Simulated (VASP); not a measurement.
# ZnCd5O6 (P1) in VASP: single point with PBE

Aim: the single point of ZnCd5O6 with PBE.

Everything below comes from runs of VASP 6.6.1. Logs are shortened: lines on timing, memory, paths and dates and some standing lists are left out, and cuts for length are marked.

**1. The cell of the first run**

The typed cell holds 12 atoms: a = 3.304 Å, b = 4.789 Å, c = 9.950 Å, α = 90.00°, β = 89.12°, γ = 90.03°.

**2. Single point, PBE**

The input, INCAR:

```
PREC = Accurate ; ENCUT = 700
EDIFF = 1E-6 ; ISMEAR = 0
SIGMA = 0.2 ; LREAL = F
LASPH = T ; NELM = 120
ALGO = Normal ; ISIF = 2
LWAVE = F ; LCHARG = F
GGA = PE ; NBANDS = 86
GGA_COMPAT = F
```

The input, KPOINTS:

```
Automatic mesh
0
Gamma
  6 6 2
```

The input, POSCAR:

```
ZnCd5O6
1.0
    3.3034813588     -0.0012471994      0.0252024283
   -0.0002941247      4.7893953173     -0.0003749474
    0.0760601771      0.0000060191      9.9493271711
Zn Cd O
1 5 6
Direct
   -0.0034716788      0.0301427169      0.4994031793
    0.0140353758      0.0016326752      0.8277112706
    0.5004545397      0.5010001099     -0.0000718504
   -0.0125713968      0.0017270136      0.1720231047
    0.4933493211      0.5063456879      0.3385211090
    0.5060935185      0.5060865535      0.6613991156
    0.0147041066      0.4997980237      0.8315400201
    0.5003210100      0.0004269055      0.0001767684
   -0.0140544805      0.4999314021      0.1686119495
    0.4440928028     -0.0057953232      0.3508224559
   -0.0004095121      0.4647319575      0.4999146162
    0.5574563938     -0.0060277228      0.6499482611
```

Potentials or basis: VASP PAW PBE potentials, release 64 (Zn, Cd_sv_GW, O).

Launch:

```
cat potpaw_PBE.64/Zn/POTCAR potpaw_PBE.64/Cd_sv_GW/POTCAR potpaw_PBE.64/O/POTCAR > POTCAR
mpirun -np 1 vasp_std > vasp.out
```

OUTCAR:

```text
PREC = Accurate
   ENCUT = 700
   EDIFF = 1E-6
   ISMEAR = 0
   LREAL = F
   LASPH = T
   NELM = 120
   ISIF = 2
   GGA = PE

 ion  position               nearest neighbor table
   1  0.997  0.030  0.499-  12 2.08  11 2.08  10 2.08  10 2.37  12 2.41
   2  0.014  0.002  0.828-
   3  0.500  0.501  1.000-
   4  0.987  0.002  0.172-
   5  0.493  0.506  0.339-  11 2.28
   6  0.506  0.506  0.661-  11 2.28
   7  0.015  0.500  0.832-
   8  0.500  0.000  0.000-
   9  0.986  0.500  0.169-
  10  0.444  0.994  0.351-   1 2.08   1 2.37
  11  1.000  0.465  0.500-   1 2.08   5 2.28   6 2.28
  12  0.557  0.994  0.650-   1 2.08   1 2.41

  LATTYP: Found a triclinic cell.
 ALAT       =     3.3035777281
 B/A-ratio  =     3.0117704853
 C/A-ratio  =     1.4497601495
 COS(alpha) =     0.0000781492
 COS(beta)  =     0.0004395370
 COS(gamma) =     0.0152729149

  Lattice vectors:

 A1 = (   3.3034813588,  -0.0012471994,   0.0252024283)
 A2 = (   0.0760601771,   0.0000060191,   9.9493271711)
 A3 = (   0.0002941247,  -4.7893953173,   0.0003749474)

Analysis of symmetry for initial positions (statically):
=====================================================================
 Subroutine PRICEL returns:
 Original cell was already a primitive cell.

 Routine SETGRP: Setting up the symmetry group for a
 triclinic supercell.

 Subroutine GETGRP returns: Found  1 space group operations
 (whereof  1 operations were pure point group operations)
 out of a pool of  2 trial point group operations.

The static configuration has the point symmetry C_1 .

Analysis of symmetry for dynamics (positions and initial velocities):
=====================================================================
 Subroutine PRICEL returns:
 Original cell was already a primitive cell.

 Routine SETGRP: Setting up the symmetry group for a
 triclinic supercell.

 Subroutine GETGRP returns: Found  1 space group operations
 (whereof  1 operations were pure point group operations)
 out of a pool of  2 trial point group operations.

The dynamic configuration has the point symmetry C_1 .

 Subroutine INISYM returns: Found  1 space group operations
 (whereof  1 operations are pure point group operations),
 and found     1 'primitive' translations

----------------------------------------------------------------------------------------

                                     Primitive cell

  volume of cell :     157.4059

  direct lattice vectors                    reciprocal lattice vectors
     3.303481359 -0.001247199  0.025202428     0.302728619  0.000018410 -0.002314286
    -0.000294125  4.789395317 -0.000374947     0.000078834  0.208794630 -0.000000729
     0.076060177  0.000006019  9.949327171    -0.000766832  0.000007822  0.100515171

  length of vectors
     3.303577728  4.789395341  9.949617898     0.302737465  0.208794645  0.100518097

  position of ions in fractional coordinates (direct lattice)
     0.996528321  0.030142717  0.499403179
     0.014035376  0.001632675  0.827711271
     0.500454540  0.501000110  0.999928150
     0.987428603  0.001727014  0.172023105
     0.493349321  0.506345688  0.338521109
     0.506093519  0.506086553  0.661399116
     0.014704107  0.499798024  0.831540020
     0.500321010  0.000426905  0.000176768
     0.985945519  0.499931402  0.168611949
     0.444092803  0.994204677  0.350822456
     0.999590488  0.464731957  0.499914616
     0.557456394  0.993972277  0.649948261

  ion indices of the primitive-cell ions
   primitive index   ion index
                 1           1
                 2           2
                 3           3
                 4           4
                 5           5
                 6           6
                 7           7
                 8           8
                 9           9
                10          10
                11          11
                12          12

----------------------------------------------------------------------------------------

 KPOINTS: Automatic mesh

Automatic generation of k-mesh.
 Grid dimensions read from file:
 generate k-points for:    6    6    2

 Generating k-lattice:

  Cartesian coordinates                     Fractional coordinates (reciprocal lattice)
     0.050454770  0.000003068 -0.000385714     0.166666667 -0.000000000  0.000000000
     0.000013139  0.034799105 -0.000000121    -0.000000000  0.166666667  0.000000000
    -0.000383416  0.000003911  0.050257586     0.000000000  0.000000000  0.500000000

  Length of vectors
     0.050456244  0.034799107  0.050259048

  Shift w.r.t. Gamma in fractional coordinates (k-lattice)
     0.000000000  0.000000000  0.000000000

 Subroutine IBZKPT returns following result:
 ===========================================

 Found     40 irreducible k-points:

 Following reciprocal coordinates:
            Coordinates               Weight
  0.000000  0.000000  0.000000      1.000000
  0.166667  0.000000  0.000000      2.000000
  0.333333 -0.000000  0.000000      2.000000
  0.500000 -0.000000  0.000000      1.000000
  0.000000  0.166667  0.000000      2.000000
  0.166667  0.166667  0.000000      2.000000
[... 16 lines left out ...]
  0.333333  0.000000  0.500000      2.000000
  0.500000 -0.000000  0.500000      1.000000
 [... further k-points ...]
   k-points           NKPTS =     40   k-points in BZ     NKDIM =     40   number of bands    NBANDS=     86
   number of dos      NEDOS =    301   number of ions     NIONS =     12
   total plane-waves  NPLWV = 113400
   dimension x,y,z NGX =    30 NGY =   42 NGZ =   90
   dimension x,y,z NGXF=    60 NGYF=   84 NGZF=  180
   ions per type =               1   5   6
   NGX,Y,Z   is equivalent  to a cutoff of  15.10, 14.58, 15.04 a.u.
   NGXF,Y,Z  is equivalent  to a cutoff of  30.19, 29.16, 30.08 a.u.
 SYSTEM =  unknown system
   PREC   = accura    normal or accurate (medium, high low for compatibility)
   ISTART =      0    job   : 0-new  1-cont  2-samecut
   ICHARG =      2    charge: 1-file 2-atom 10-const
   ISPIN  =      1    spin polarized calculation?
   LNONCOLLINEAR =      F non collinear calculations
   LSORBIT =      F    spin-orbit coupling
   LASPH  =      T    aspherical Exc in radial PAW
   ENCUT  =  700.0 eV  51.45 Ry    7.17 a.u.   7.13 10.33 21.46*2*pi/ulx,y,z
   NELM   =    120;   NELMIN=  2; NELMDL= -5     # of ELM steps
   EDIFF  = 0.1E-05   stopping-criterion for ELM
   LREAL  =      F    real-space projection
   EDIFFG = 0.1E-04   stopping-criterion for IOM
   NSW    =      0    number of steps for IOM
   IBRION =     -1    ionic relax: 0-MD 1-quasi-New 2-CG
   NFREE  =      0    steps in history (QN), initial steepest desc. (CG)
   ISIF   =      2    stress and relaxation
   ISYM   =      2    0-nonsym 1-usesym 2-fastsym
   POTIM  = 0.5000    time-step for ionic-motion
   TEBEG  =    0.0;   TEEND  =   0.0 temperature during run
   PSTRESS=    0.0 pullay stress
   NELECT =     148.0000    total number of electrons
   NUPDOWN=      -1.0000    fix difference up-down
   EMIN   =  10.00;   EMAX   =-10.00  energy-range for DOS
   EFERMI =   0.00;   METHOD = LEGACY
   ISMEAR =     0;   SIGMA  =   0.20  broadening in eV -4-tet -1-fermi 0-gaus
   EFERMI_NEDOS =   21; number of points for ismear=-14 and -15
   IALGO  =     38    algorithm
   IMIX   =      4    mixing-type and parameters
     AMIX     =   0.40;   BMIX     =  1.00
     AMIX_MAG =   1.60;   BMIX_MAG =  1.00
  volume/ion in A,a.u.               =      13.12        88.52
  Fermi-wavevector in a.u.,A,eV,Ry     =   1.603818  3.030777 34.997346  2.572232
  Thomas-Fermi vector in A             =   2.700421
   LORBIT       =      0    0 simple, 1 ext, 2 COOP (PROOUT), +10 PAW based schemes
   GGA     = PE    functional components
   LHFCALC =     F    Hartree Fock is set to
   AEXX    =    0.0000 exact exchange contribution
   IVDW    =     0    specifies the selected vdW correction
   LEPSILON=     F    determine dielectric tensor
   LRPA    =     F    only Hartree local field effects (RPA)
 non-spin polarized calculation
 Gauss-broadening in eV      SIGMA  =   0.20
  energy-cutoff  :      700.00
  volume of cell :      157.41
 maximum number of plane-waves:      6654
 NGX is ok and might be reduce to    30

 number of electron     148.0000015 magnetization

 Free energy of the ion-electron system (eV)
  ---------------------------------------------------
  ext. energy  EPLUGINS =         0.00000000
  ---------------------------------------------------
  free energy    TOTEN  =       -47.51935606 eV

  energy without entropy =      -47.51107655  energy(sigma->0) =      -47.51521630

 E-fermi :   4.3823     XC(G=0): -11.6527

 val. band max:        4.2228382320   @ k =  -0.0000   0.5000   0.5000
 cond. band min:       4.7304389217   @ k =   0.0000   0.1667   0.0000
 fundamental gap:      0.5076006897
 Fermi energy:         4.3823283195

 k-point     1 :       0.0000    0.0000    0.0000
  band No.  band energies     occupation
      1     -96.5172      2.00000
      2     -96.5021      2.00000
      3     -96.3342      2.00000
      4     -96.2241      2.00000
      5     -96.2196      2.00000
      6     -57.6189      2.00000
[... 78 lines left out ...]
     85      13.1406      0.00000
     86      14.6568      0.00000

 k-point     2 :       0.1667    0.0000    0.0000
  band No.  band energies     occupation
      1     -96.5171      2.00000
      2     -96.5020      2.00000
      3     -96.3341      2.00000
      4     -96.2240      2.00000
      5     -96.2195      2.00000
      6     -57.6206      2.00000
[... 1947 lines left out ...]
     85      12.8900      0.00000
     86      13.1065      0.00000

 k-point    24 :       0.5000   -0.0000    0.5000
  band No.  band energies     occupation
      1     -96.5168      2.00000
      2     -96.5017      2.00000
      3     -96.3338      2.00000
      4     -96.2237      2.00000
      5     -96.2193      2.00000
      6     -57.6262      2.00000
[... 78 lines left out ...]
     85      12.7949      0.00000
     86      13.3058      0.00000

 [... further k-points ...]

------------------------ aborting loop because EDIFF is reached ----------------------------------------

  FORCE on cell =-STRESS in cart. coord.  units (eV):
  Direction    XX          YY          ZZ          XY          YZ          ZX
  --------------------------------------------------------------------------------------
  -------------------------------------------------------------------------------------
  Total       -0.0509483     -0.0815247     -0.0552757      0.0120232     -0.0022601     -0.0545931
  in kB       -0.5185841     -0.8298100     -0.5626312      0.1223799     -0.0230048     -0.5556837
  external PRESSURE =      -0.6370084 kB  Pullay stress =       0.0000000 kB

 VOLUME and BASIS-vectors are now :
 -----------------------------------------------------------------------------
  energy-cutoff  :      700.00
  volume of cell :      157.41
      direct lattice vectors                 reciprocal lattice vectors
     3.303481359 -0.001247199  0.025202428     0.302728619  0.000018410 -0.002314286
    -0.000294125  4.789395317 -0.000374947     0.000078834  0.208794630 -0.000000729
     0.076060177  0.000006019  9.949327171    -0.000766832  0.000007822  0.100515171

 POSITION                                       TOTAL-FORCE (eV/Angst)
 -----------------------------------------------------------------------------------
      3.32999      0.14313      4.99383         0.001823     -0.034968      0.000508
      0.10932      0.00781      8.23552         0.002056     -0.000466      0.001617
      1.72915      2.39887      9.96104        -0.000024     -0.000132     -0.000021
      3.27504      0.00704      1.73640        -0.001240      0.000216     -0.002093
      1.65537      2.42448      3.38030         0.000599     -0.002257     -0.000901
      1.72203      2.42322      6.59304        -0.001843     -0.001723      0.001156
      0.11167      2.39372      8.27345        -0.001944      0.000686      0.000139
      1.65281      0.00142      0.01437        -0.000012     -0.000116     -0.000449
      3.26973      2.39314      1.70224         0.002114      0.000228     -0.000427
      1.49344      4.76109      3.50127         0.021177     -0.003461     -0.031072
      3.34002      2.22454      4.99883        -0.000359      0.044905     -0.000151
      1.89069      4.75983      6.48022        -0.022345     -0.002911      0.031695
 -----------------------------------------------------------------------------------
    total drift:                                0.000248      0.001080      0.000171

  FREE ENERGIE OF THE ION-ELECTRON SYSTEM (eV)
  ---------------------------------------------------
  free  energy   TOTEN  =       -47.5193560601 eV

  energy  without entropy=      -47.5110765476  energy(sigma->0) =      -47.51521630
```

Run time: 22 min. Hardware: 1 thread of Intel Xeon Platinum 8488C (Sapphire Rapids), shared host; peak memory 0.79 GiB.

Results:

```
Free energy            : -47.5194 eV
Pressure               : -0.1 GPa
Largest force          : 0.045 eV/Å
Band gap on the k mesh : zero (bands 74 and 75 overlap by 0.31 eV)
```

Forces in eV/Å, atoms in the order of the input:
```
Zn   0.002 -0.035  0.001
Cd   0.002  0.000  0.002
Cd   0.000  0.000  0.000
Cd  -0.001  0.000 -0.002
Cd   0.001 -0.002 -0.001
Cd  -0.002 -0.002  0.001
O   -0.002  0.001  0.000
O    0.000  0.000  0.000
O    0.002  0.000  0.000
O    0.021 -0.003 -0.031
O    0.000  0.045  0.000
O   -0.022 -0.003  0.032
```

Caveat: semilocal functionals underestimate gaps, and a narrow one can read as zero.

The gap in the log of VASP goes by the Fermi energy; the results here count the filled bands.